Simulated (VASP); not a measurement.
CsSi4Sb2, 7 atoms in the cell. Symmetry: I-4, No. 82, tetragonal system. Conventional cell: a = 5.616 Å, b = 5.616 Å, c = 11.933 Å, α = 90.00°, β = 90.00°, γ = 90.00°. Within 4.8 Å of Cs (site symmetry -4) lie 12 Si at 3.66 to 4.33 Å and 8 Sb at 3.97 to 4.10 Å. Si (site symmetry 1) has 4 Si at 2.48 to 3.26 Å and 3 Sb at 2.80 to 3.38 Å within 3.4 Å. Within 3.7 Å of Sb (site symmetry -4) lie 8 Si at 2.80 to 3.38 Å. Within 3.7 Å of Sb (site symmetry -4) lie 4 Si at 2.82 Å. The cell was generated, and may not be a known phase.

| Item | Value |
| --- | --- |
| Program | VASP 6.6.1 |
| Task | single point |
| Functional | PBE |
| Potentials or basis | VASP PAW PBE potentials, release 64 (Cs_sv, Si, Sb) |
| Cutoff | 500 eV |
| k mesh | 4 × 4 × 4 |
| Occupations | gaussian, width 0.1 eV |
| Spin | no spin polarisation |
| Dipole correction | no |
| Further INCAR settings | ALGO = Normal; EDIFF = 1e-06; NBANDS = 26 |

Potentials or basis: VASP PAW PBE potentials, release 64 (Cs_sv, Si, Sb).

The run is started by

```sh
$ cat potpaw_PBE.64/Cs_sv/POTCAR potpaw_PBE.64/Si/POTCAR potpaw_PBE.64/Sb/POTCAR > POTCAR
$ mpirun -np 1 vasp_std > vasp.out
```

Hardware: 1 thread of Intel Xeon 8481C, with other jobs on the host.

Q: How long does it take, and how much memory?

A: It took 2.2 min on 1 thread of Intel Xeon 8481C, on a shared host, peak memory 0.42 GiB. Counts: scf iterations 14, k points 14.
